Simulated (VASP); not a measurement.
# Ti4Ga (Cmmm) in VASP: notebook

Runs on Ti4Ga. Level: PBE. Tasks: single point.

Everything below comes from runs of VASP 6.6.1. Logs are shortened: lines on timing, memory, paths and dates and some standing lists are left out, and cuts for length are marked.

### 1 The cell of the first run

It takes space group Cmmm (No. 65, orthorhombic). The conventional cell has a = 6.469 Å, b = 7.757 Å, c = 2.947 Å, α = 90.00°, β = 90.00°, γ = 90.00°. Ti (site symmetry m2m) has 1 Ga at 1.81 Å within 2.4 Å. Ti (site symmetry 2mm) has 2 Ga at 2.03 Å and 7 Ti at 2.72 to 2.95 Å within 3.0 Å. Ga (site symmetry mmm) has 6 Ti at 1.81 to 2.03 Å within 2.4 Å.

The cell was generated, and may not be a known phase.

### 2 Single point, PBE

The input, INCAR:

```
PREC = Accurate
ENCUT = 520
EDIFF = 1E-6
ISMEAR = 0
SIGMA = 0.1
LREAL = F
LASPH = T
NELM = 100
ALGO = Normal
ISIF = 2
LWAVE = F
LCHARG = T
GGA = PE
LELF = T
LVHAR = T
NBANDS = 38
```

The input, KPOINTS:

```
Automatic mesh
0
Gamma
  4 4 6
```

The input, POSCAR:

```
Ti4Ga
1.0
    3.2342605200     -3.8786674700      0.0000000000
    3.2342605200      3.8786674700      0.0000000000
    0.0000000000      0.0000000000      2.9471618600
Ti Ga
4 1
Direct
    0.7327440800      0.2672559200      0.5000000000
    0.2835574700      0.2835574700      0.0000000000
    0.7164425300      0.7164425300      0.0000000000
    0.2672559200      0.7327440800      0.5000000000
    0.5000000000      0.5000000000      0.5000000000
```

Potentials or basis: VASP PAW PBE potentials, release 64 (Ti_sv, Ga_d).

Started as:

```
> cat potpaw_PBE.64/Ti_sv/POTCAR potpaw_PBE.64/Ga_d/POTCAR > POTCAR
> mpirun -np 1 vasp_std > vasp.out
```

OUTCAR:

```text
PREC = Accurate
   ENCUT = 520
   EDIFF = 1E-6
   ISMEAR = 0
   LREAL = F
   LASPH = T
   NELM = 100
   ISIF = 2
   GGA = PE

 ion  position               nearest neighbor table
   1  0.733  0.267  0.500-   5 1.81   3 2.72   2 2.72   2 2.72   3 2.72
   2  0.284  0.284  0.000-   5 2.03   5 2.03   1 2.72   1 2.72   4 2.72   4 2.72   3 2.80
   3  0.716  0.716  0.000-   5 2.03   5 2.03   1 2.72   1 2.72   4 2.72   4 2.72   2 2.80
   4  0.267  0.733  0.500-   5 1.81   3 2.72   2 2.72   2 2.72   3 2.72
   5  0.500  0.500  0.500-   1 1.81   4 1.81   3 2.03   2 2.03   2 2.03   3 2.03

  LATTYP: Found a base centered orthorhombic cell.
 ALAT       =     6.4685210400
 B/A-ratio  =     1.1992439836
 C/A-ratio  =     0.4556160275

  Lattice vectors:

 A1 = (   3.2342605200,  -3.8786674700,   0.0000000000)
 A2 = (   3.2342605200,   3.8786674700,   0.0000000000)
 A3 = (   0.0000000000,   0.0000000000,   2.9471618600)

Analysis of symmetry for initial positions (statically):
=====================================================================
 Subroutine PRICEL returns:
 Original cell was already a primitive cell.

 Routine SETGRP: Setting up the symmetry group for a
 base centered orthorhombic supercell.

 Subroutine GETGRP returns: Found  8 space group operations
 (whereof  8 operations were pure point group operations)
 out of a pool of  8 trial point group operations.

The static configuration has the point symmetry D_2h.

Analysis of symmetry for dynamics (positions and initial velocities):
=====================================================================
 Subroutine PRICEL returns:
 Original cell was already a primitive cell.

 Routine SETGRP: Setting up the symmetry group for a
 base centered orthorhombic supercell.

 Subroutine GETGRP returns: Found  8 space group operations
 (whereof  8 operations were pure point group operations)
 out of a pool of  8 trial point group operations.

The dynamic configuration has the point symmetry D_2h.

 Subroutine INISYM returns: Found  8 space group operations
 (whereof  8 operations are pure point group operations),
 and found     1 'primitive' translations

----------------------------------------------------------------------------------------

                                     Primitive cell

  volume of cell :      73.9421

  direct lattice vectors                    reciprocal lattice vectors
     3.234260520 -3.878667470  0.000000000     0.154594844 -0.128910252  0.000000000
     3.234260520  3.878667470  0.000000000     0.154594844  0.128910252  0.000000000
     0.000000000  0.000000000  2.947161860     0.000000000  0.000000000  0.339309494

  length of vectors
     5.050198259  5.050198259  2.947161860     0.201289391  0.201289391  0.339309494

  position of ions in fractional coordinates (direct lattice)
     0.732744080  0.267255920  0.500000000
     0.283557470  0.283557470  0.000000000
     0.716442530  0.716442530  0.000000000
     0.267255920  0.732744080  0.500000000
     0.500000000  0.500000000  0.500000000

  ion indices of the primitive-cell ions
   primitive index   ion index
                 1           1
                 2           2
                 3           3
                 4           4
                 5           5

----------------------------------------------------------------------------------------

 KPOINTS: Automatic mesh

Automatic generation of k-mesh.
 Grid dimensions read from file:
 generate k-points for:    4    4    6

 Generating k-lattice:

  Cartesian coordinates                     Fractional coordinates (reciprocal lattice)
     0.038648711 -0.032227563  0.000000000     0.250000000 -0.000000000  0.000000000
     0.038648711  0.032227563  0.000000000    -0.000000000  0.250000000  0.000000000
     0.000000000  0.000000000  0.056551582     0.000000000  0.000000000  0.166666667

  Length of vectors
     0.050322348  0.050322348  0.056551582

  Shift w.r.t. Gamma in fractional coordinates (k-lattice)
     0.000000000  0.000000000  0.000000000

 Subroutine IBZKPT returns following result:
 ===========================================

 Found     28 irreducible k-points:

 Following reciprocal coordinates:
            Coordinates               Weight
  0.000000  0.000000  0.000000      1.000000
  0.250000  0.000000  0.000000      4.000000
  0.500000  0.000000  0.000000      2.000000
  0.250000  0.250000  0.000000      2.000000
  0.500000  0.250000  0.000000      4.000000
 -0.250000  0.250000  0.000000      2.000000
[... 16 lines left out ...]
  0.250000  0.000000  0.500000      4.000000
  0.500000  0.000000  0.500000      2.000000
 [... further k-points ...]
   k-points           NKPTS =     28   k-points in BZ     NKDIM =     28   number of bands    NBANDS=     38
   number of dos      NEDOS =    301   number of ions     NIONS =      5
   total plane-waves  NPLWV =  38400
   dimension x,y,z NGX =    40 NGY =   40 NGZ =   24
   dimension x,y,z NGXF=    80 NGYF=   80 NGZF=   48
   ions per type =               4   1
   NGX,Y,Z   is equivalent  to a cutoff of  13.17, 13.17, 13.54 a.u.
   NGXF,Y,Z  is equivalent  to a cutoff of  26.33, 26.33, 27.08 a.u.
 SYSTEM =  unknown system
   PREC   = accura    normal or accurate (medium, high low for compatibility)
   ISTART =      0    job   : 0-new  1-cont  2-samecut
   ICHARG =      2    charge: 1-file 2-atom 10-const
   ISPIN  =      1    spin polarized calculation?
   LNONCOLLINEAR =      F non collinear calculations
   LSORBIT =      F    spin-orbit coupling
   LASPH  =      T    aspherical Exc in radial PAW
   ENCUT  =  520.0 eV  38.22 Ry    6.18 a.u.   9.39  9.39  5.48*2*pi/ulx,y,z
   NELM   =    100;   NELMIN=  2; NELMDL= -5     # of ELM steps
   EDIFF  = 0.1E-05   stopping-criterion for ELM
   LREAL  =      F    real-space projection
   EDIFFG = 0.1E-04   stopping-criterion for IOM
   NSW    =      0    number of steps for IOM
   IBRION =     -1    ionic relax: 0-MD 1-quasi-New 2-CG
   NFREE  =      0    steps in history (QN), initial steepest desc. (CG)
   ISIF   =      2    stress and relaxation
   ISYM   =      2    0-nonsym 1-usesym 2-fastsym
   POTIM  = 0.5000    time-step for ionic-motion
   TEBEG  =    0.0;   TEEND  =   0.0 temperature during run
   PSTRESS=    0.0 pullay stress
   NELECT =      61.0000    total number of electrons
   NUPDOWN=      -1.0000    fix difference up-down
   EMIN   =  10.00;   EMAX   =-10.00  energy-range for DOS
   EFERMI =   0.00;   METHOD = LEGACY
   ISMEAR =     0;   SIGMA  =   0.10  broadening in eV -4-tet -1-fermi 0-gaus
   EFERMI_NEDOS =   21; number of points for ismear=-14 and -15
   IALGO  =     38    algorithm
   IMIX   =      4    mixing-type and parameters
     AMIX     =   0.40;   BMIX     =  1.00
     AMIX_MAG =   1.60;   BMIX_MAG =  1.00
  volume/ion in A,a.u.               =      14.79        99.80
  Fermi-wavevector in a.u.,A,eV,Ry     =   1.535398  2.901481 32.075008  2.357447
  Thomas-Fermi vector in A             =   2.642192
   LORBIT       =      0    0 simple, 1 ext, 2 COOP (PROOUT), +10 PAW based schemes
   GGA     = PE    functional components
   LHFCALC =     F    Hartree Fock is set to
   AEXX    =    0.0000 exact exchange contribution
   IVDW    =     0    specifies the selected vdW correction
   LEPSILON=     F    determine dielectric tensor
   LRPA    =     F    only Hartree local field effects (RPA)
 non-spin polarized calculation
 Gauss-broadening in eV      SIGMA  =   0.10
  energy-cutoff  :      520.00
  volume of cell :       73.94
 maximum number of plane-waves:      2015
 NGX is ok and might be reduce to    40

 number of electron      61.0000002 magnetization

 Free energy of the ion-electron system (eV)
  ---------------------------------------------------
  ext. energy  EPLUGINS =         0.00000000
  ---------------------------------------------------
  free energy    TOTEN  =       -17.21285538 eV

  energy without entropy =      -17.18721525  energy(sigma->0) =      -17.20003531

 E-fermi :   9.2645     XC(G=0): -11.9683

 val. band max:        9.2323721893   @ k =   0.0000   0.0000   0.5000
 cond. band min:       9.2646018516   @ k =   0.2500   0.0000   0.5000
 fundamental gap:      0.0322296623
 Fermi energy:         9.2645460148

 k-point     1 :       0.0000    0.0000    0.0000
  band No.  band energies     occupation
      1     -47.3674      2.00000
      2     -47.2883      2.00000
      3     -46.9996      2.00000
      4     -46.9991      2.00000
      5     -24.5001      2.00000
      6     -24.1682      2.00000
[... 30 lines left out ...]
     37      11.7899      0.00000
     38      12.0189      0.00000

 k-point     2 :       0.2500    0.0000    0.0000
  band No.  band energies     occupation
      1     -47.3605      2.00000
      2     -47.2910      2.00000
      3     -47.0048      2.00000
      4     -46.9985      2.00000
      5     -24.4763      2.00000
      6     -24.1531      2.00000
[... 30 lines left out ...]
     37      11.2679      0.00000
     38      11.9033      0.00000

 k-point     3 :       0.5000    0.0000    0.0000
  band No.  band energies     occupation
      1     -47.3527      2.00000
      2     -47.2946      2.00000
      3     -47.0081      2.00000
      4     -46.9997      2.00000
      5     -24.4523      2.00000
      6     -24.1364      2.00000
[... 30 lines left out ...]
     37      11.3692      0.00000
     38      11.7093      0.00000

 k-point     4 :       0.2500    0.2500    0.0000
  band No.  band energies     occupation
      1     -47.3533      2.00000
      2     -47.2937      2.00000
      3     -47.0105      2.00000
      4     -46.9976      2.00000
      5     -24.4550      2.00000
      6     -24.1299      2.00000
[... 30 lines left out ...]
     37      11.1404      0.00000
     38      11.7988      0.00000
[... 703 lines left out ...]
      4     -46.9591      2.00000
      5     -24.3825      2.00000
      6     -24.0076      2.00000
[... 30 lines left out ...]
     37      11.1321      0.00000
     38      11.2801      0.00000

 k-point    23 :       0.2500    0.0000    0.5000
  band No.  band energies     occupation
      1     -47.2782      2.00000
      2     -47.2552      2.00000
      3     -47.0040      2.00000
      4     -46.9597      2.00000
      5     -24.4025      2.00000
      6     -24.0106      2.00000
[... 30 lines left out ...]
     37      11.7748      0.00000
     38      11.8482      0.00000

 k-point    24 :       0.5000    0.0000    0.5000
  band No.  band energies     occupation
      1     -47.2752      2.00000
      2     -47.2581      2.00000
      3     -47.0033      2.00000
      4     -46.9604      2.00000
      5     -24.4212      2.00000
      6     -24.0161      2.00000
[... 30 lines left out ...]
     37      12.0907      0.00000
     38      12.5588      0.00000

 [... further k-points ...]
[... 5 lines left out ...]
  --------------------------------------------------------------------------------------
  -------------------------------------------------------------------------------------
  Total       30.7058343     70.8232380     41.1664716     -0.0000000      0.0000000      0.0000000
  in kB      665.3343621   1534.5987147    891.9955674     -0.0000000      0.0000000      0.0000000
  external PRESSURE =    1030.6428814 kB  Pullay stress =       0.0000000 kB

 VOLUME and BASIS-vectors are now :
 -----------------------------------------------------------------------------
  energy-cutoff  :      520.00
  volume of cell :       73.94
      direct lattice vectors                 reciprocal lattice vectors
     3.234260520 -3.878667470  0.000000000     0.154594844 -0.128910252  0.000000000
     3.234260520  3.878667470  0.000000000     0.154594844  0.128910252  0.000000000
     0.000000000  0.000000000  2.947161860     0.000000000  0.000000000  0.339309494

 POSITION                                       TOTAL-FORCE (eV/Angst)
 -----------------------------------------------------------------------------------
      3.23426     -1.80547      1.47358        -0.000000    -20.731392     -0.000000
      1.83420      0.00000      0.00000       -12.600959     -0.000000     -0.000000
      4.63432      0.00000      0.00000        12.600959     -0.000000     -0.000000
      3.23426      1.80547      1.47358        -0.000000     20.731392      0.000000
      3.23426      0.00000      1.47358         0.000000     -0.000000     -0.000000
 -----------------------------------------------------------------------------------
    total drift:                               -0.000000     -0.000000     -0.000000

  FREE ENERGIE OF THE ION-ELECTRON SYSTEM (eV)
  ---------------------------------------------------
  free  energy   TOTEN  =       -17.2128553804 eV

  energy  without entropy=      -17.1872152484  energy(sigma->0) =      -17.20003531
```

It took 49 s on 1 thread of Intel Xeon 6975P-C (Granite Rapids), shared host; peak memory 0.22 GiB.

What came out:

```
Free energy            : -17.2129 eV
Pressure               : 103.1 GPa
Largest force          : 20.731 eV/Å
Band gap on the k mesh : zero (an odd number of electrons rules out a gap without spin polarisation)
```

Forces on the atoms (eV/Å):
```
Ti    0.000 -20.731   0.000
Ti  -12.601   0.000   0.000
Ti   12.601   0.000   0.000
Ti    0.000  20.731   0.000
Ga    0.000   0.000   0.000
```

Levels at points of the mesh, in eV from the Fermi level:
| k point | band 28 | band 29 | band 30 | band 31 | band 32 | band 33 |
| --- | --- | --- | --- | --- | --- | --- |
| (0.00, 0.00, 0.00) | -0.44 | -0.18 | -0.11 | 0.54 | 0.76 | 0.83 |
| (0.50, 0.00, 0.00) | -1.39 | -1.03 | 0.03 | 0.37 | 0.87 | 0.96 |
| (0.50, 0.50, 0.00) | -1.25 | -0.97 | -0.41 | -0.28 | 0.13 | 0.97 |
| (0.00, 0.00, 0.50) | -1.10 | -1.03 | -0.75 | -0.03 | 0.43 | 0.55 |
| (0.50, 0.00, 0.50) | -1.14 | -1.03 | -0.60 | -0.18 | 0.19 | 0.21 |
| (0.50, 0.50, 0.50) | -1.44 | -0.07 | 0.23 | 0.26 | 0.89 | 0.90 |

Caveat: atoms lie so close that the PAW spheres overlap strongly, which falsifies energies and pressures; the stress differs along the axes, from 67 to 153 GPa; forces of over 1 eV/Å act on the atoms, so gaps and moduli don't describe the material at rest.

### 3 Single point, PBE

This run uses another cell than the first one, of 18.72 Å³/atom.

The input, INCAR:

```
PREC = Accurate ; ENCUT = 520
EDIFF = 1E-6 ; ISMEAR = 0
SIGMA = 0.1 ; LREAL = False
LASPH = True ; NELM = 100
ALGO = Normal ; ISIF = 2
LWAVE = False ; LCHARG = False
GGA = PE ; NBANDS = 38
```

The input, KPOINTS:

```
regular mesh
0
Gamma
  4 4 6
```

The input, POSCAR:

```
Ti4Ga
1.0
    3.3212859514     -4.6092344341      0.0000000000
    3.3212859514      4.6092344341      0.0000000000
    0.0000000000      0.0000000000      3.0564815030
Ti Ga
4 1
Direct
    0.7809575370      0.2190424630      0.5000000000
    0.1948688346      0.1948688346      0.0000000000
    0.8051311654      0.8051311654      0.0000000000
    0.2190424630      0.7809575370      0.5000000000
    0.5000000000      0.5000000000      0.5000000000
```

Potentials or basis: VASP PAW PBE potentials, release 64 (Ti_sv, Ga_d).

Started as:

```
> cat potpaw_PBE.64/Ti_sv/POTCAR potpaw_PBE.64/Ga_d/POTCAR > POTCAR
> mpirun -np 1 vasp_std > vasp.out
```

Run time: 69 s. Hardware: 1 thread of Intel Xeon 6975P-C (Granite Rapids), shared host; peak memory 0.24 GiB.

Results (log left out):

| Quantity | Value |
| --- | --- |
| Free energy | -33.4086 eV |
| Pressure | -0.2 GPa |
| Largest force | 0.031 eV/Å |
| Band gap on the k mesh | zero (an odd number of electrons rules out a gap without spin polarisation) |

Forces in eV/Å, atoms in the order of the input:
```
Ti   0.000 -0.031  0.000
Ti  -0.023  0.000  0.000
Ti   0.023  0.000  0.000
Ti   0.000  0.031  0.000
Ga   0.000  0.000  0.000
```

Stress tensor (GPa, compression positive):
```
 0.01  0.00  0.00
 0.00 -0.38  0.00
 0.00  0.00 -0.11
```

Levels at points of the mesh, in eV from the Fermi level:
| k point | band 27 | band 28 | band 29 | band 30 | band 31 | band 32 | band 33 | band 34 | band 35 | band 36 |
| --- | --- | --- | --- | --- | --- | --- | --- | --- | --- | --- |
| (0.00, 0.00, 0.00) | -1.24 | -0.92 | -0.62 | 0.13 | 0.49 | 0.64 | 0.74 | 0.79 | 1.02 | 1.12 |
| (0.50, 0.00, 0.00) | -1.37 | -1.10 | -1.09 | 0.21 | 0.54 | 0.57 | 0.62 | 0.70 | 0.72 | 1.09 |
| (0.50, 0.50, 0.00) | -1.25 | -0.38 | -0.31 | -0.25 | -0.24 | 0.29 | 0.39 | 0.53 | 0.95 | 1.26 |
| (0.00, 0.00, 0.50) | -1.07 | -1.02 | -0.92 | -0.49 | -0.15 | -0.09 | 0.04 | 0.19 | 0.20 | 0.62 |
| (0.50, 0.00, 0.50) | -1.21 | -1.12 | -1.06 | -0.97 | -0.83 | 0.41 | 0.60 | 0.72 | 0.92 | 0.99 |
| (0.50, 0.50, 0.50) | -1.49 | -1.36 | -1.23 | -0.45 | 0.32 | 0.32 | 0.47 | 1.02 | 1.11 | 2.10 |

The gap in the log of VASP goes by the Fermi energy; the results here count the filled bands.